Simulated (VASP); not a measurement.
Runs of VASP 6.6.1 on Be. The structure is that of space group Fd-3m (No. 227), or close to it. The cells are those of the table. This isn't the form of Be at room conditions, which is hcp.

```csv
task,cell,gap on the mesh (eV),pressure (GPa)
single point,"a = 3.464 Å, angles 60.0°, 2 atoms",none,0.0
single point,"a = 3.063 Å, angles 60.0°, 2 atoms",none,(a)
relaxation of cell and atoms,"relaxed to 15 GPa from a = 3.097 Å, angles 60.0°, 2 atoms",none,15.2
relaxation of cell and atoms,"relaxed to 30 GPa from a = 3.097 Å, angles 60.0°, 2 atoms",none,30.0
```

Alike in all rows: level PBE; potentials or basis VASP PAW PBE potentials, release 64 (Be); no spin polarisation; k mesh 17 × 17 × 17; cutoff (eV) 600; smearing fermi-dirac 0.1 eV.

Q: Estimate the missing entries.

A: (a) 30.1.

Caveats: the cell is relaxed towards a set pressure, so the run minimises the enthalpy, not the energy (at least some runs); the cell stands under pressure (at least some runs).

A gap of «none» marks levels without a gap at the run's occupations.

Wall times with 2 atoms in the input: PBE single point (2 runs), 8 to 37 s each; PBE cell relaxation (2 runs), 81 to 88 s each. They ran on one MPI rank of Intel Xeon (Emerald Rapids) or Intel Xeon 8481C. Launch command: `mpirun -np 1 vasp_std > vasp.out`. This isn't a like-for-like benchmark. The hosts were shared with other jobs.
